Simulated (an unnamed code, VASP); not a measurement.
## One calculation of Ta, two programs

Contents of INCAR:

```
ALGO     = Normal         # electronic algorithm
EDIFF    = 1E-6           # SCF threshold, eV
ENCUT    = 520            # plane-wave cutoff, eV
GGA      = PS             # functional
ISIF     = 2              # what is computed and relaxed
ISMEAR   = -1             # smearing method
LASPH    = True           # aspherical terms in the spheres
LCHARG   = True           # write CHGCAR
LELF     = True           # ELF
LREAL    = False          # projectors in reciprocal space
LVHAR    = True         
LWAVE    = False          # write WAVECAR
NBANDS   = 30             # bands
NELM     = 60             # most SCF steps
PREC     = Accurate       # precision mode
SIGMA    = 0.05           # smearing width, eV
```

Contents of KPOINTS:

```
k-points
0
Gamma
  8 7 13
```

File POSCAR:

```
Ta
1.0
    0.0000000000      4.9676408003      0.0000000000
    0.0000000000      0.0000000000      5.0868250988
    2.8680687533      0.0000000000      0.0000000000
Ta
4
Direct
    0.3333333330      0.2500000000      0.0000000000
    0.8333333330      0.2500000000      0.5000000000
    0.1666666670      0.7500000000      0.5000000000
    0.6666666670      0.7500000000      0.0000000000
```

Input for the unnamed code:

```yaml
crystal:
  lattice:
    - [0.0, 4.9676408003, 0.0]
    - [0.0, 0.0, 5.0868250988]
    - [2.8680687533, 0.0, 0.0]
  atoms:
    - { symbol: Ta, position: [0.333333333, 0.25, 0.0] }
    - { symbol: Ta, position: [0.833333333, 0.25, 0.5] }
    - { symbol: Ta, position: [0.166666667, 0.75, 0.5] }
    - { symbol: Ta, position: [0.666666667, 0.75, 0.0] }
kpoints:
  mp_grid: { grid: [8, 7, 13] }
scf:
  occupations: { method: fermi_dirac, width: 0.05 }
hamiltonian:
  xc: pbesol
  pseudopotentials: { kind: paw }
output:
  forces: true
  stress: true
  eigenvalues: true
```

Alike in both runs: task single point; functional PBEsol; k mesh 8 × 7 × 13; occupations fermi-dirac, width 0.05 eV; no spin polarisation.

|  | VASP | unnamed code |
| --- | --- | --- |
| version | VASP 6.6.1 | unnamed code |
| potentials or method | VASP PAW PBE potentials, release 64 (Ta_pv) | PAW with the unnamed code's default frozen-core files, scalar-relativistic |
| plane-wave cutoff (eV) | 520 | 420 |
| valence electrons in the cell | 44 | 52 |

The unnamed code gave:

- pressure (GPa): 0.0
- traceless stress, the component that is largest in VASP (GPa): 0.18

**Question.** What did VASP give for the same quantities?

**Answer.** Pressure (GPa): 0.1; traceless stress, the component that is largest in VASP (GPa): 0.17.

VASP's potentials were made for PBE, not for PBEsol. VASP's potentials hold 44 valence electrons a cell and the unnamed code's 52, so a difference there can come from the potentials and not from the codes.

Spin-orbit coupling is off throughout.

How long it took:

|  | unnamed code | VASP |
| --- | --- | --- |
| wall time | 3.9 s | not given |
| run on | 2 threads | 1 core |
| processor | Intel Xeon 6975P-C (Granite Rapids) | AMD EPYC 9R45 (Zen 5) |
| launch command | `dft run input.yaml --threads 2 --pin off --max-ram 4096MiB --backend cpu --events-out ev --progress --plain --runs-dir out` | `mpirun -np 1 vasp_std > vasp.out` |

Each run was timed once on a shared host, so it is rough. A time includes anything else that the run computed. The unnamed code was a development build.
